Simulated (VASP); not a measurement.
# SrGaSnH (P1) in VASP: a series of runs

SrGaSnH is run at these levels: LDA; tasks: single point.

Everything below comes from runs of VASP 6.6.1. Logs are shortened: lines on timing, memory, paths and dates and some standing lists are left out, and cuts for length are marked.

## 1. The cell of the first run

The typed cell holds 4 atoms: a = 4.346 Å, b = 4.454 Å, c = 5.166 Å, α = 90.32°, β = 89.59°, γ = 58.76°.

## 2. Single point, LDA

INCAR

```
SYSTEM = SrGaSnH
PREC     = Accurate       ! precision mode
ENCUT    = 500            ! plane-wave cutoff, eV
EDIFF    = 1E-6           ! SCF threshold, eV
ISMEAR   = -1             ! smearing method
SIGMA    = 0.1            ! smearing width, eV
LREAL    = .False.        ! projectors in reciprocal space
LASPH    = .True.         ! aspherical terms in the spheres
NELM     = 120            ! most SCF steps
ALGO     = Normal         ! electronic algorithm
ISIF     = 2              ! what is computed and relaxed
LWAVE    = .False.        ! write WAVECAR
LCHARG   = .False.        ! write CHGCAR
GGA      = CA             ! functional
NBANDS   = 27             ! bands
GGA_COMPAT= .False.
```

KPOINTS

```
Automatic mesh
0
Gamma
  5 5 4
  0 0.5 0.5
```

POSCAR

```
SrGaSnH
1.0
    2.1043114400      3.8023424400      0.0159502300
   -2.2130932400      3.8651478200     -0.0123022300
    0.0333734900      0.0024878700      5.1660788400
H Sn Sr Ga
1 1 1 1
Direct
    0.6863380000      0.6578720000      0.9484130000
    0.3336710000      0.3102350000      0.4503430000
    0.9254090000      0.0674550000      0.0217290000
    0.5902730000      0.7351850000      0.5343830000
```

Potentials or basis: VASP PAW LDA potentials, release 64 (H, Sn_d, Sr_sv, Ga_d).

Started as:

```
$ cat potpaw_LDA.64/H/POTCAR potpaw_LDA.64/Sn_d/POTCAR potpaw_LDA.64/Sr_sv/POTCAR potpaw_LDA.64/Ga_d/POTCAR > POTCAR
$ mpirun -np 1 vasp_std > vasp.out
```

OUTCAR:

```text
SYSTEM = SrGaSnH
   PREC = Accurate
   ENCUT = 500
   EDIFF = 1E-6
   ISMEAR = -1
   LREAL = .False.
   LASPH = .True.
   NELM = 120
   ISIF = 2
   GGA = CA

 ion  position               nearest neighbor table
   1  0.686  0.658  0.948-   3 2.31   3 2.55   3 2.85
   2  0.334  0.310  0.450-   4 2.25   4 2.68   4 2.80   3 3.11   3 3.35   3 3.65   3 3.71   3 3.87
                             3 4.10
   3  0.925  0.067  0.022-   1 2.31   1 2.55   1 2.85   2 3.11   2 3.35   4 3.51   4 3.59   4 3.60
                             4 3.64   4 3.65   2 3.65   4 3.68   2 3.71   2 3.87   2 4.10
   4  0.590  0.735  0.534-   2 2.25   2 2.68   2 2.80   3 3.51   3 3.59   3 3.60   3 3.64   3 3.65
                             3 3.68

  LATTYP: Found a triclinic cell.
 ALAT       =     4.3179539007
 B/A-ratio  =     1.0314858791
 C/A-ratio  =     1.1964433514
 COS(alpha) =     0.0055540407
 COS(beta)  =     0.0129950414
 COS(gamma) =     0.5094652238

  Lattice vectors:

 A1 = (  -4.3174046800,   0.0628053800,  -0.0282524600)
 A2 = (  -2.2130932400,   3.8651478200,  -0.0123022300)
 A3 = (  -0.0333734900,  -0.0024878700,  -5.1660788400)

Analysis of symmetry for initial positions (statically):
=====================================================================
 Subroutine PRICEL returns:
 Original cell was already a primitive cell.

 Routine SETGRP: Setting up the symmetry group for a
 triclinic supercell.

 Subroutine GETGRP returns: Found  1 space group operations
 (whereof  1 operations were pure point group operations)
 out of a pool of  2 trial point group operations.

The static configuration has the point symmetry C_1 .

Analysis of symmetry for dynamics (positions and initial velocities):
=====================================================================
 Subroutine PRICEL returns:
 Original cell was already a primitive cell.

 Routine SETGRP: Setting up the symmetry group for a
 triclinic supercell.

 Subroutine GETGRP returns: Found  1 space group operations
 (whereof  1 operations were pure point group operations)
 out of a pool of  2 trial point group operations.

The dynamic configuration has the point symmetry C_1 .

 Subroutine INISYM returns: Found  1 space group operations
 (whereof  1 operations are pure point group operations),
 and found     1 'primitive' translations

----------------------------------------------------------------------------------------

                                     Primitive cell

  volume of cell :      85.4868

  direct lattice vectors                    reciprocal lattice vectors
     2.104311440  3.802342440  0.015950230     0.233576379  0.133735364 -0.001573335
    -2.213093240  3.865147820 -0.012302230    -0.229780144  0.127160111  0.001423170
     0.033373490  0.002487870  5.166078840    -0.001268352 -0.000110095  0.193578657

  length of vectors
     4.345824327  4.453908475  5.166187236     0.269157106  0.262622607  0.193582843

  position of ions in fractional coordinates (direct lattice)
     0.686338000  0.657872000  0.948413000
     0.333671000  0.310235000  0.450343000
     0.925409000  0.067455000  0.021729000
     0.590273000  0.735185000  0.534383000

  ion indices of the primitive-cell ions
   primitive index   ion index
                 1           1
                 2           2
                 3           3
                 4           4

----------------------------------------------------------------------------------------

 KPOINTS: Automatic mesh

Automatic generation of k-mesh.
 Grid dimensions read from file:
 generate k-points for:    5    5    4

 Generating k-lattice:

  Cartesian coordinates                     Fractional coordinates (reciprocal lattice)
     0.046715276  0.026747073 -0.000314667     0.200000000  0.000000000 -0.000000000
    -0.045956029  0.025432022  0.000284634     0.000000000  0.200000000  0.000000000
    -0.000317088 -0.000027524  0.048394664     0.000000000  0.000000000  0.250000000

  Length of vectors
     0.053831421  0.052524521  0.048395711

  Shift w.r.t. Gamma in fractional coordinates (k-lattice)
     0.000000000  0.500000000  0.500000000

 Subroutine IBZKPT returns following result:
 ===========================================

 Found     50 irreducible k-points:

 Following reciprocal coordinates:
            Coordinates               Weight
  0.000000  0.100000  0.125000      2.000000
  0.200000  0.100000  0.125000      2.000000
  0.400000  0.100000  0.125000      2.000000
 -0.400000  0.100000  0.125000      2.000000
 -0.200000  0.100000  0.125000      2.000000
 -0.000000  0.300000  0.125000      2.000000
[... 16 lines left out ...]
  0.400000 -0.100000  0.125000      2.000000
 -0.400000 -0.100000  0.125000      2.000000
 [... further k-points ...]
   k-points           NKPTS =     50   k-points in BZ     NKDIM =     50   number of bands    NBANDS=     27
   number of dos      NEDOS =    301   number of ions     NIONS =      4
   total plane-waves  NPLWV =  40960
   dimension x,y,z NGX =    32 NGY =   32 NGZ =   40
   dimension x,y,z NGXF=    64 NGYF=   64 NGZF=   80
   ions per type =               1   1   1   1
   NGX,Y,Z   is equivalent  to a cutoff of  12.24, 11.94, 12.87 a.u.
   NGXF,Y,Z  is equivalent  to a cutoff of  24.48, 23.89, 25.74 a.u.
 SYSTEM =  SrGaSnH
   PREC   = accura    normal or accurate (medium, high low for compatibility)
   ISTART =      0    job   : 0-new  1-cont  2-samecut
   ICHARG =      2    charge: 1-file 2-atom 10-const
   ISPIN  =      1    spin polarized calculation?
   LNONCOLLINEAR =      F non collinear calculations
   LSORBIT =      F    spin-orbit coupling
   LASPH  =      T    aspherical Exc in radial PAW
   ENCUT  =  500.0 eV  36.75 Ry    6.06 a.u.   7.92  8.12  9.42*2*pi/ulx,y,z
   NELM   =    120;   NELMIN=  2; NELMDL= -5     # of ELM steps
   EDIFF  = 0.1E-05   stopping-criterion for ELM
   LREAL  =      F    real-space projection
   EDIFFG = 0.1E-04   stopping-criterion for IOM
   NSW    =      0    number of steps for IOM
   IBRION =     -1    ionic relax: 0-MD 1-quasi-New 2-CG
   NFREE  =      0    steps in history (QN), initial steepest desc. (CG)
   ISIF   =      2    stress and relaxation
   ISYM   =      2    0-nonsym 1-usesym 2-fastsym
   POTIM  = 0.5000    time-step for ionic-motion
   TEBEG  =    0.0;   TEEND  =   0.0 temperature during run
   PSTRESS=    0.0 pullay stress
   NELECT =      38.0000    total number of electrons
   NUPDOWN=      -1.0000    fix difference up-down
   EMIN   =  10.00;   EMAX   =-10.00  energy-range for DOS
   EFERMI =   0.00;   METHOD = LEGACY
   ISMEAR =    -1;   SIGMA  =   0.10  broadening in eV -4-tet -1-fermi 0-gaus
   EFERMI_NEDOS =   21; number of points for ismear=-14 and -15
   IALGO  =     38    algorithm
   IMIX   =      4    mixing-type and parameters
     AMIX     =   0.40;   BMIX     =  1.00
     AMIX_MAG =   1.60;   BMIX_MAG =  1.00
  volume/ion in A,a.u.               =      21.37       144.22
  Fermi-wavevector in a.u.,A,eV,Ry     =   1.249405  2.361032 21.238853  1.561012
  Thomas-Fermi vector in A             =   2.383447
   LORBIT       =      0    0 simple, 1 ext, 2 COOP (PROOUT), +10 PAW based schemes
   GGA     = CA    functional components
   LHFCALC =     F    Hartree Fock is set to
   AEXX    =    0.0000 exact exchange contribution
   IVDW    =     0    specifies the selected vdW correction
   LEPSILON=     F    determine dielectric tensor
   LRPA    =     F    only Hartree local field effects (RPA)
 non-spin polarized calculation
  energy-cutoff  :      500.00
  volume of cell :       85.49
 maximum number of plane-waves:      2184
   NGX = 15   NGY = 17   NGZ = 19

 number of electron      38.0000005 magnetization

 Free energy of the ion-electron system (eV)
  ---------------------------------------------------
  ext. energy  EPLUGINS =         0.00000000
  ---------------------------------------------------
  free energy    TOTEN  =       -14.40508872 eV

  energy without entropy =      -14.39632418  energy(sigma->0) =      -14.40070645

 E-fermi :   4.8987     XC(G=0):  -9.9517

 val. band max:        4.6932266263   @ k =   0.0000   0.1000   0.3750
 cond. band min:       5.1095944220   @ k =   0.0000   0.5000   0.1250
 fundamental gap:      0.4163677957
 Fermi energy:         4.8987279608

 k-point     1 :       0.0000    0.1000    0.1250
  band No.  band energies     occupation
      1     -30.6198      2.00000
      2     -16.7220      2.00000
      3     -16.5805      2.00000
      4     -16.5108      2.00000
      5     -16.4445      2.00000
      6     -16.4381      2.00000
[... 19 lines left out ...]
     26       9.2218      0.00000
     27       9.6588      0.00000

 k-point     2 :       0.2000    0.1000    0.1250
  band No.  band energies     occupation
      1     -30.6183      2.00000
      2     -16.7206      2.00000
      3     -16.5817      2.00000
      4     -16.5104      2.00000
      5     -16.4468      2.00000
      6     -16.4345      2.00000
[... 19 lines left out ...]
     26       9.4674      0.00000
     27      10.5300      0.00000

 k-point     3 :       0.4000    0.1000    0.1250
  band No.  band energies     occupation
      1     -30.6131      2.00000
      2     -16.7215      2.00000
      3     -16.5791      2.00000
      4     -16.5112      2.00000
      5     -16.4511      2.00000
      6     -16.4280      2.00000
[... 19 lines left out ...]
     26      10.9961      0.00000
     27      11.1044      0.00000

 k-point     4 :      -0.4000    0.1000    0.1250
  band No.  band energies     occupation
      1     -30.6114      2.00000
      2     -16.7234      2.00000
      3     -16.5761      2.00000
      4     -16.5119      2.00000
      5     -16.4517      2.00000
      6     -16.4274      2.00000
[... 19 lines left out ...]
     26      10.4579      0.00000
     27      11.8296      0.00000
[... 516 lines left out ...]
      4     -16.5118      2.00000
      5     -16.4476      2.00000
      6     -16.4333      2.00000
[... 19 lines left out ...]
     26      10.0185      0.00000
     27      11.1213      0.00000

 k-point    23 :       0.4000   -0.1000    0.1250
  band No.  band energies     occupation
      1     -30.6114      2.00000
      2     -16.7234      2.00000
      3     -16.5761      2.00000
      4     -16.5119      2.00000
      5     -16.4516      2.00000
      6     -16.4274      2.00000
[... 19 lines left out ...]
     26      10.4658      0.00000
     27      11.9518      0.00000

 k-point    24 :      -0.4000   -0.1000    0.1250
  band No.  band energies     occupation
      1     -30.6131      2.00000
      2     -16.7214      2.00000
      3     -16.5791      2.00000
      4     -16.5111      2.00000
      5     -16.4513      2.00000
      6     -16.4280      2.00000
[... 19 lines left out ...]
     26      10.4143      0.00000
     27      11.0827      0.00000

 [... further k-points ...]

------------------------ aborting loop because EDIFF is reached ----------------------------------------

  FORCE on cell =-STRESS in cart. coord.  units (eV):
  Direction    XX          YY          ZZ          XY          YZ          ZX
  --------------------------------------------------------------------------------------
  -------------------------------------------------------------------------------------
  Total        4.3438145      0.7049144     -0.9167326     -2.7651192     -1.4035490      0.5416468
  in kB       81.4109771     13.2113763    -17.1812350    -51.8233590    -26.3050588     10.1514458
  external PRESSURE =      25.8137061 kB  Pullay stress =       0.0000000 kB

 VOLUME and BASIS-vectors are now :
 -----------------------------------------------------------------------------
  energy-cutoff  :      500.00
  volume of cell :       85.49
      direct lattice vectors                 reciprocal lattice vectors
     2.104311440  3.802342440  0.015950230     0.233576379  0.133735364 -0.001573335
    -2.213093240  3.865147820 -0.012302230    -0.229780144  0.127160111  0.001423170
     0.033373490  0.002487870  5.166078840    -0.001268352 -0.000110095  0.193578657

 POSITION                                       TOTAL-FORCE (eV/Angst)
 -----------------------------------------------------------------------------------
      0.01999      5.15482      4.90243        -0.532663      0.018306     -0.456069
      0.03060      2.46896      2.32801        -4.348506      1.971345     -0.271639
      1.79879      3.77950      0.12618         0.805740     -0.015729     -0.845666
     -0.36708      5.08735      2.76104         4.075429     -1.973922      1.573373
 -----------------------------------------------------------------------------------
    total drift:                               -0.000143      0.000004     -0.000446

  FREE ENERGIE OF THE ION-ELECTRON SYSTEM (eV)
  ---------------------------------------------------
  free  energy   TOTEN  =       -14.4050887192 eV

  energy  without entropy=      -14.3963241794  energy(sigma->0) =      -14.40070645
```

Wall time 73 s (1 thread of Intel Xeon 8481C, shared host); peak memory 0.26 GiB.

Results:

- Free energy: -14.4051 eV
- Pressure: 2.6 GPa
- Largest force: 4.794 eV/Å
- Band gap on the k mesh: 0.42 eV (least direct gap 1.10 eV)

Forces in eV/Å, atoms in the order of the input:
```
H   -0.533  0.018 -0.456
Sn  -4.349  1.971 -0.272
Sr   0.806 -0.016 -0.846
Ga   4.075 -1.974  1.573
```

Stress tensor (GPa, compression positive):
```
 8.14 -5.18  1.02
-5.18  1.32 -2.63
 1.02 -2.63 -1.72
```

Levels at points of the mesh, in eV from the valence-band top:
```
           k point  band 17  band 18  band 19  band 20  band 21  band 22
(0.00, 0.10, 0.12)    -2.57    -1.32    -0.02     1.08     1.90     2.66
```

Caveat: the stress differs along the axes, from -2 to 8 GPa; spin-orbit coupling is left out, which moves the levels of the heavy elements; a shifted mesh leaves out Γ, where band edges can lie; forces of over 1 eV/Å act on the atoms, so gaps and moduli don't describe the material at rest. A k mesh can miss the band edges.

(Continued in part 2 of 2.)
